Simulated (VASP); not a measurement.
A run of VASP 6.6.1 is set up as follows.

INCAR

```
PREC = Accurate
ENCUT = 600
EDIFF = 1E-6
ISMEAR = -1
SIGMA = 0.05
LREAL = F
LASPH = T
NELM = 80
ALGO = Normal
ISIF = 3
LWAVE = F
LCHARG = F
GGA = PE
IVDW = 13
IBRION = 2
NSW = 60
EDIFFG = -0.01
```

The input KPOINTS:

```
Automatic mesh
0
Gamma
  5 5 5
```

POSCAR

```
CsSnI3
1.0
    6.2057000000      0.0000000000      0.0000000000
    0.0000000000      6.2057000000      0.0000000000
    0.0000000000      0.0000000000      6.2057000000
Cs I Sn
1 3 1
Direct
    0.0000000000      0.0000000000      0.0000000000
    0.5000000000      0.5000000000      0.0000000000
    0.5000000000      0.0000000000      0.5000000000
    0.0000000000      0.5000000000      0.5000000000
    0.5000000000      0.5000000000      0.5000000000
```

Potentials or basis: VASP PAW PBE potentials, release 64 (Cs_sv, I, Sn_d).

Command:

```console
$ cat potpaw_PBE.64/Cs_sv/POTCAR potpaw_PBE.64/I/POTCAR potpaw_PBE.64/Sn_d/POTCAR > POTCAR
$ mpirun -np 1 vasp_std > vasp.out
```

Task: Predict the space group after relaxing (to 0.1 Å).

Result: Pm-3m (No. 221).

Task: Predict the dispersion energy per atom.

Result: -0.268 eV.

Task: What does it give for the relaxed cell?

Result: a = 6.166 Å, b = 6.166 Å, c = 6.166 Å, α = 90.00°, β = 90.00°, γ = 90.00°.

Step by step:
```csv
step,energy change (eV),largest force (eV/Å),pressure (GPa),volume (Å³)
1,0.0000,0.0000,-0.34,238.99
2,-0.0046,0.0000,-0.09,235.53
3,-0.0050,0.0000,-0.01,234.44
```

Timing: the PBE+D4 cell relaxation behind this (5 atoms in its input) took 96 s on one MPI rank of AMD EPYC 9R45 (Zen 5). The host was shared with other jobs, which can slow a run.
